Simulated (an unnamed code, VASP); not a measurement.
# Two plane-wave programs on HfTeSe5

```xyz
14
Lattice="0.0000 -5.0770 0.0000 -5.3552 0.0000 0.0000 0.0000 0.0000 -17.6583" Properties=species:S:1:pos:R:3 pbc="T T T"
Hf   -5.3552   -5.0071  -15.9150
Hf   -2.6776   -0.0699   -7.0859
Te   -5.3552   -4.6622  -10.1246
Te   -2.6776   -0.4148   -1.2955
Se   -5.3552   -2.4364  -15.3115
Se    0.0000   -1.4639  -11.8555
Se    0.0000   -4.5094  -13.3392
Se   -2.6776   -4.1115   -9.5520
Se   -2.6776   -4.3947  -16.6084
Se   -2.6776   -3.6131   -3.0263
Se   -2.6776   -2.6406   -6.4823
Se   -2.6776   -0.5677   -4.5100
Se    0.0000   -0.9655   -0.7228
Se   -5.3552   -0.6823   -7.7792
```

Alike in both runs: functional PBE; k mesh 4 × 4 × 1; occupations gaussian, width 0.1 eV; no spin polarisation.

The unnamed code relaxed the structure, and its values are those at the end. VASP's run is a single point on that final structure, the one shown.

|  | VASP | unnamed code |
| --- | --- | --- |
| version | VASP 6.6.1 | unnamed code |
| potentials or method | VASP PAW PBE potentials, release 64 (Hf_pv, Te, Se) | scalar-relativistic, plane waves, PAW |
| plane-wave cutoff (eV) | 500 | 420 |
| valence electrons in the cell | 92 | 244 |

The unnamed code gave:

| Quantity | Value |
| --- | --- |
| gap on the k mesh at the Fermi level (eV) | 0.41 |
| least direct gap on the mesh (eV) | 0.62 |
| pressure (GPa) | 0.0 |
| rms of the force components (eV/Å) | 0.014 |

Which values does VASP return?

gap on the k mesh at the Fermi level (eV): 0.42; least direct gap on the mesh (eV): 0.62; pressure (GPa): -0.1; rms of the force components (eV/Å): 0.019.

The functional is the same, so the differences come from potentials, cutoffs and numerics. VASP's potentials hold 92 valence electrons a cell and the unnamed code's 244, so a difference there can come from the potentials and not from the codes.

Spin-orbit coupling is off throughout.

How long it took:

- unnamed code: 223 s of wall time on 1 thread of an Intel Xeon Platinum 8259CL (Skylake/Cascade Lake), started by `dft run input.yaml --threads 1 --pin off --max-ram 2560MiB --backend cpu --events-out ev --progress --plain --runs-dir out`.

Each run was timed once on a host shared with other jobs, which can slow it. The unnamed code's time covers its whole relaxation, of 4 steps. The unnamed code was a development build. These times show the scale of the cost.
